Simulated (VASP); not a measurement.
Here is a VASP 6.6.1 calculation.

Contents of INCAR:

```
SYSTEM = CdGeAs2
PREC = Accurate ; ENCUT = 520
EDIFF = 1E-6 ; ISMEAR = -1
SIGMA = 0.02 ; LREAL = .FALSE.
LASPH = .TRUE. ; NELM = 60
ALGO = Normal ; ISIF = 2
LWAVE = .FALSE. ; LCHARG = .FALSE.
GGA = CA ; NBANDS = 46
```

KPOINTS

```
regular mesh
0
G
  6 6 6
  0 0 0
```

File POSCAR:

```
CdGeAs2
1.0
   -2.9901045680      2.9901045680      5.6519089573
    2.9901045680     -2.9901045680      5.6519089573
    2.9901045680      2.9901045680     -5.6519089573
Cd Ge As
2 2 4
Direct
    0.2500000000      0.7500000000      0.5000000000
    0.5000000000      0.5000000000      0.0000000000
    0.0000000000      0.0000000000      0.0000000000
    0.7500000000      0.2500000000      0.5000000000
    0.8750000000      0.3463376711      0.9713376711
    0.6536623289      0.6250000000      0.5286623289
    0.3750000000      0.9036623289      0.0286623289
    0.0963376711      0.1250000000      0.4713376711
```

Potentials or basis: VASP PAW LDA potentials, release 64 (Cd, Ge_d, As).

Command:

```bash
$ cat potpaw_LDA.64/Cd/POTCAR potpaw_LDA.64/Ge_d/POTCAR potpaw_LDA.64/As/POTCAR > POTCAR
$ mpirun -np 1 vasp_std > vasp.out
```

**Question.** Predict the band gap on the k mesh.

**Answer.** 0.20 eV (least direct gap 0.23 eV).

**Question.** Estimate the pressure.

**Answer.** -2.2 GPa.

**Question.** Predict the largest force.

**Answer.** 0.203 eV/Å.

Stress tensor (GPa, compression positive):
```
-2.31  0.00  0.00
 0.00 -2.31  0.00
 0.00  0.00 -1.97
```

Caveat: semilocal functionals underestimate gaps, and a narrow one can read as zero. A k mesh can miss the band edges.

Run time: the LDA single point behind this (8 atoms in its input) took 8 min on one MPI rank of Intel Xeon Platinum 8488C (Sapphire Rapids). The host was shared, so the time is rough.
